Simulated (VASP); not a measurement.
Input of a VASP 6.6.1 run:

The input INCAR:

```
SYSTEM = SiNi
ALGO = Normal ; EDIFF = 1E-6
ENCUT = 520 ; GGA = PS
ISIF = 2 ; ISMEAR = -1
ISPIN = 2 ; LASPH = .TRUE.
LCHARG = .FALSE. ; LMAXMIX = 4
LORBIT = 11 ; LREAL = .FALSE.
LWAVE = .FALSE. ; MAGMOM = 0.75 0.75 0.75 0.75 0 0 0 0
NBANDS = 42 ; NELM = 150
NUPDOWN = 3.0 ; PREC = Accurate
SIGMA = 0.05
```

The input KPOINTS:

```
k-points
0
G
  5 7 4
  0 0 0
```

The input POSCAR:

```
SiNi
1.0
    5.1731000000      0.0000000000      0.0000000000
    0.0000000000      3.3381000000      0.0000000000
    0.0000000000      0.0000000000      5.6049000000
Ni Si
4 4
Direct
    0.9922100000      0.7500000000      0.8124800000
    0.5077900000      0.2500000000      0.3124800000
    0.4922100000      0.7500000000      0.6875200000
    0.0077900000      0.2500000000      0.1875200000
    0.6787200000      0.2500000000      0.9175000000
    0.8212800000      0.7500000000      0.4175000000
    0.1787200000      0.2500000000      0.5825000000
    0.3212800000      0.7500000000      0.0825000000
```

Potentials or basis: VASP PAW PBE potentials, release 64 (Ni, Si).

Run with:

```bash
$ cat potpaw_PBE.64/Ni/POTCAR potpaw_PBE.64/Si/POTCAR > POTCAR
$ mpirun -np 1 vasp_std > vasp.out
```

**Question.** Estimate the largest force.

**Answer.** 0.244 eV/Å.

**Question.** What does it give for the pressure?

**Answer.** -0.3 GPa.

Forces on the atoms (eV/Å):
```
Ni  -0.099  0.000 -0.223
Ni   0.099  0.000 -0.223
Ni  -0.099  0.000  0.223
Ni   0.099  0.000  0.223
Si  -0.144  0.000  0.042
Si   0.144  0.000  0.042
Si  -0.144  0.000 -0.042
Si   0.144  0.000 -0.042
```

Caveat: the PAW data sets were made with another functional, which shifts forces and pressure a little; the total moment is fixed, so each spin has its own Fermi level and the state may be an excited one.

Time and hardware: the PBEsol single point behind this (8 atoms in its input) needed 6.9 min on one MPI rank of virtual AMD Turin. The host was shared, so the time is rough.
